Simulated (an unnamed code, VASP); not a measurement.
BePt3: VASP beside the unnamed code

```
Be Pt
1.0
     3.83903    0.00000    0.00000
     0.00000    3.83903    0.00000
     0.00000    0.00000    3.83903
Be Pt
1 3
Cartesian
  0.0000 0.0000 0.0000
  0.0000 1.9195 1.9195
  1.9195 0.0000 1.9195
  1.9195 1.9195 0.0000
```

Alike in both runs: functional PBE; k mesh 12 × 12 × 12; occupations gaussian, width 0.1 eV; no spin polarisation.

The unnamed code relaxed the structure, and its values are those at the end. VASP's run is a single point on that final structure, the one shown.

|  | VASP | unnamed code |
| --- | --- | --- |
| version | VASP 6.6.1 | unnamed code |
| potentials or method | VASP PAW PBE potentials, release 64 (Be, Pt) | scalar-relativistic, plane waves, PAW |
| plane-wave cutoff (eV) | 520 | 420 |
| valence electrons in the cell | 32 | 56 |

The unnamed code gave:

```
gap on the k mesh at the Fermi level (eV) : none
pressure (GPa)                            : 0.0
```

Problem. Estimate VASP's values.

Solution. gap on the k mesh at the Fermi level (eV): none; pressure (GPa): -0.4.

A gap of «none» marks a metal or a gap that the smearing closes. With one functional, cell and mesh, what is left measures potentials, basis and numerics. VASP's potentials hold 32 valence electrons a cell and the unnamed code's 56, so a difference there can come from the potentials and not from the codes.

Neither program's run includes spin-orbit coupling.

Run times:

- unnamed code: 31 s of wall time on 1 thread of an Arm Neoverse V2, started by `dft run input.yaml --threads 1 --pin off --max-ram 2560MiB --backend cpu --events-out ev --progress --plain --runs-dir out`.

Each time is that of a single run on a shared host, so it is rough. The unnamed code's time covers its whole relaxation, of 4 steps. The unnamed code was a development build.
